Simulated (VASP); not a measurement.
# Ge (Cmmm) in VASP: notebook

Runs on Ge. Level: PBEsol. Tasks: single point.

All numbers are computed with VASP 6.6.1; they aren't measurements. Logs are shortened: lines on timing, memory, paths and dates and some standing lists are left out, and cuts for length are marked.

## 1. The cell of the first run

It takes space group Cmmm (No. 65, orthorhombic). The conventional cell has a = 2.765 Å, b = 4.812 Å, c = 2.643 Å, α = 90.00°, β = 90.00°, γ = 90.00°. Within 3.5 Å of Ge (site symmetry mmm) lie 8 Ge at 2.64 to 2.78 Å.

This isn't the form of Ge at room conditions, which is diamond.

## 2. Single point, PBEsol (strain -0.0450 x Voigt [0, 1, 0, 0, 0, 0])

Contents of INCAR:

```
PREC = Accurate
ENCUT = 520
EDIFF = 1E-7
ISMEAR = 0
SIGMA = 0.15
LREAL = False
LASPH = True
NELM = 60
ALGO = Fast
ISIF = 2
LWAVE = False
LCHARG = False
GGA = PS
NBANDS = 13
```

Contents of KPOINTS:

```
regular mesh
0
Gamma
  24 24 22
```

Contents of POSCAR:

```
Ge
1.0
    1.3826056148     -2.4061236855      0.0000000000
    1.3826056148      2.4061236855      0.0000000000
    0.0000000000      0.0000000000      2.6427277819
Ge
1
Direct
    0.5000000000      0.5000000000      0.0000000000
```

Potentials or basis: VASP PAW PBE potentials, release 64 (Ge_d).

Run with:

```sh
$ cat potpaw_PBE.64/Ge_d/POTCAR > POTCAR
$ mpirun -np 1 vasp_std > vasp.out
```

OUTCAR:

```text
PREC = Accurate
   ENCUT = 520
   EDIFF = 1E-7
   ISMEAR = 0
   LREAL = False
   LASPH = True
   NELM = 60
   ISIF = 2
   GGA = PS

 ion  position               nearest neighbor table
   1  0.500  0.500  0.000-

  LATTYP: Found a base centered orthorhombic cell.
 ALAT       =     2.7652112296
 B/A-ratio  =     1.7402820152
 C/A-ratio  =     0.9557055727

  Lattice vectors:

 A1 = (   1.3826056148,  -2.4061236855,   0.0000000000)
 A2 = (   1.3826056148,   2.4061236855,   0.0000000000)
 A3 = (   0.0000000000,   0.0000000000,   2.6427277819)

Analysis of symmetry for initial positions (statically):
=====================================================================
 Subroutine PRICEL returns:
 Original cell was already a primitive cell.

 Routine SETGRP: Setting up the symmetry group for a
 base centered orthorhombic supercell.

 Subroutine GETGRP returns: Found  8 space group operations
 (whereof  8 operations were pure point group operations)
 out of a pool of  8 trial point group operations.

The static configuration has the point symmetry D_2h.

Analysis of symmetry for dynamics (positions and initial velocities):
=====================================================================
 Subroutine PRICEL returns:
 Original cell was already a primitive cell.

 Routine SETGRP: Setting up the symmetry group for a
 base centered orthorhombic supercell.

 Subroutine GETGRP returns: Found  8 space group operations
 (whereof  8 operations were pure point group operations)
 out of a pool of  8 trial point group operations.

The dynamic configuration has the point symmetry D_2h.

 Subroutine INISYM returns: Found  8 space group operations
 (whereof  8 operations are pure point group operations),
 and found     1 'primitive' translations

----------------------------------------------------------------------------------------

                                     Primitive cell

  volume of cell :      17.5832

  direct lattice vectors                    reciprocal lattice vectors
     1.382605615 -2.406123685  0.000000000     0.361636026 -0.207803116  0.000000000
     1.382605615  2.406123685  0.000000000     0.361636026  0.207803116  0.000000000
     0.000000000  0.000000000  2.642727782     0.000000000  0.000000000  0.378396900

  length of vectors
     2.775072878  2.775072878  2.642727782     0.417088420  0.417088420  0.378396900

  position of ions in fractional coordinates (direct lattice)
     0.500000000  0.500000000  0.000000000

  ion indices of the primitive-cell ions
[... 79 lines left out ...]
   NFREE  =      0    steps in history (QN), initial steepest desc. (CG)
   ISIF   =      2    stress and relaxation
   ISYM   =      2    0-nonsym 1-usesym 2-fastsym
   POTIM  = 0.5000    time-step for ionic-motion
   TEBEG  =    0.0;   TEEND  =   0.0 temperature during run
   PSTRESS=    0.0 pullay stress
   NELECT =      14.0000    total number of electrons
   NUPDOWN=      -1.0000    fix difference up-down
   EMIN   =  10.00;   EMAX   =-10.00  energy-range for DOS
   EFERMI =   0.00;   METHOD = LEGACY
   ISMEAR =     0;   SIGMA  =   0.15  broadening in eV -4-tet -1-fermi 0-gaus
   EFERMI_NEDOS =   21; number of points for ismear=-14 and -15
   IALGO  =     68    algorithm
   IMIX   =      4    mixing-type and parameters
     AMIX     =   0.40;   BMIX     =  1.00
     AMIX_MAG =   1.60;   BMIX_MAG =  1.00
  volume/ion in A,a.u.               =      17.58       118.66
  Fermi-wavevector in a.u.,A,eV,Ry     =   1.517346  2.867368 31.325221  2.302339
  Thomas-Fermi vector in A             =   2.626614
   LORBIT       =      0    0 simple, 1 ext, 2 COOP (PROOUT), +10 PAW based schemes
   GGA     = PS    functional components
   LHFCALC =     F    Hartree Fock is set to
   AEXX    =    0.0000 exact exchange contribution
   IVDW    =     0    specifies the selected vdW correction
   LEPSILON=     F    determine dielectric tensor
   LRPA    =     F    only Hartree local field effects (RPA)
 non-spin polarized calculation
 RMM-DIIS sequential band-by-band and
 Gauss-broadening in eV      SIGMA  =   0.15
  energy-cutoff  :      520.00
  volume of cell :       17.58
 maximum number of plane-waves:       484
 NGX is ok and might be reduce to    24

 number of electron      13.9999992 magnetization

 Free energy of the ion-electron system (eV)
  ---------------------------------------------------
  ext. energy  EPLUGINS =         0.00000000
  ---------------------------------------------------
  free energy    TOTEN  =        -4.74141942 eV

  energy without entropy =       -4.73730053  energy(sigma->0) =       -4.73935997

 E-fermi :   7.3012     XC(G=0): -11.7404

 val. band max:        7.2997913123   @ k =  -0.4583   0.3333   0.5000
 cond. band min:       7.3047383601   @ k =   0.5000   0.2500   0.2273
 fundamental gap:      0.0049470479
 Fermi energy:         7.3012275774

 k-point     1 :       0.0000    0.0000    0.0000
  band No.  band energies     occupation
      1     -17.4761      2.00000
      2     -17.3692      2.00000
      3     -17.3644      2.00000
      4     -17.1879      2.00000
      5     -17.1865      2.00000
      6      -6.5298      2.00000
      7      13.8966      0.00000
      8      16.4766      0.00000
      9      16.5740      0.00000
     10      17.5166      0.00000
     11      22.1053      0.00000
     12      22.2561      0.00000
     13      23.1275      0.00000
[... 354 lines left out ...]
  band No.  band energies     occupation
      1     -17.4585      2.00000
      2     -17.3336      2.00000
      3     -17.2592      2.00000
      4     -17.2056      2.00000
      5     -17.1998      2.00000
      6      -0.9768      2.00000
      7       1.4069      2.00000
      8      11.2901      0.00000
      9      16.4181      0.00000
     10      18.2803      0.00000
     11      23.6032      0.00000
     12      24.3772      0.00000
     13      24.7588      0.00000

 [... further k-points ...]
[... 5 lines left out ...]
  --------------------------------------------------------------------------------------
  -------------------------------------------------------------------------------------
  Total        0.6606906      0.6173150      0.0526427      0.0000000      0.0000000      0.0000000
  in kB       60.2018721     56.2495078      4.7967847      0.0000000      0.0000000      0.0000000
  external PRESSURE =      40.4160549 kB  Pullay stress =       0.0000000 kB

 VOLUME and BASIS-vectors are now :
 -----------------------------------------------------------------------------
  energy-cutoff  :      520.00
  volume of cell :       17.58
      direct lattice vectors                 reciprocal lattice vectors
     1.382605615 -2.406123685  0.000000000     0.361636026 -0.207803116  0.000000000
     1.382605615  2.406123685  0.000000000     0.361636026  0.207803116  0.000000000
     0.000000000  0.000000000  2.642727782     0.000000000  0.000000000  0.378396900

 POSITION                                       TOTAL-FORCE (eV/Angst)
 -----------------------------------------------------------------------------------
      1.38261      0.00000      0.00000         0.000000     -0.000000      0.000000
 -----------------------------------------------------------------------------------
    total drift:                               -0.000000     -0.000000     -0.000000

  FREE ENERGIE OF THE ION-ELECTRON SYSTEM (eV)
  ---------------------------------------------------
  free  energy   TOTEN  =        -4.7414194180 eV

  energy  without entropy=       -4.7373005271  energy(sigma->0) =       -4.73935997
```

OSZICAR:

```text
N       E                     dE             d eps       ncg     rms          rms(c)
DAV:   1     0.614751261256E+02    0.61475E+02   -0.70409E+03 53325   0.303E+03
DAV:   2     0.315276679363E+00   -0.61160E+02   -0.58249E+02 52134   0.407E+02
DAV:   3    -0.470236417329E+01   -0.50176E+01   -0.49923E+01 55886   0.688E+01
DAV:   4    -0.476573915289E+01   -0.63375E-01   -0.63366E-01 56055   0.837E+00
DAV:   5    -0.476632394261E+01   -0.58479E-03   -0.58479E-03 57253   0.880E-01    0.160E+00
RMM:   6    -0.474860789706E+01    0.17716E-01   -0.11097E-02 63960   0.161E+00    0.890E-01
RMM:   7    -0.474162918329E+01    0.69787E-02   -0.83513E-03 64092   0.113E+00    0.899E-02
RMM:   8    -0.474139790331E+01    0.23128E-03   -0.96516E-04 65937   0.494E-01    0.447E-02
RMM:   9    -0.474141820434E+01   -0.20301E-04   -0.15335E-04 66899   0.130E-01    0.216E-02
RMM:  10    -0.474141941271E+01   -0.12084E-05   -0.29262E-05 66843   0.835E-02    0.277E-03
RMM:  11    -0.474141926744E+01    0.14527E-06   -0.67982E-06 66234   0.340E-02    0.247E-03
RMM:  12    -0.474141943633E+01   -0.16889E-06   -0.16896E-06 59568   0.199E-02    0.984E-04
RMM:  13    -0.474141941803E+01    0.18298E-07   -0.60428E-07 47517   0.104E-02
   1 F= -.47414194E+01 E0= -.47393600E+01  d E =-.411889E-02
```

Run time: 5.7 min. Hardware: 1 thread of AMD EPYC 9755, shared host; peak memory 0.44 GiB.

Results:

* Free energy: -4.7414 eV
* Pressure: 4.0 GPa
* Band gap on the k mesh: zero (bands 7 and 8 overlap by 10.55 eV)

Caveat: the cell differs from its parent crystal (strain -0.0450 x Voigt [0, 1, 0, 0, 0, 0]); the stress differs along the axes, from 0 to 6 GPa; the PAW data sets were made with another functional, which shifts forces and pressure a little.

(Continued in part 2 of 2.)
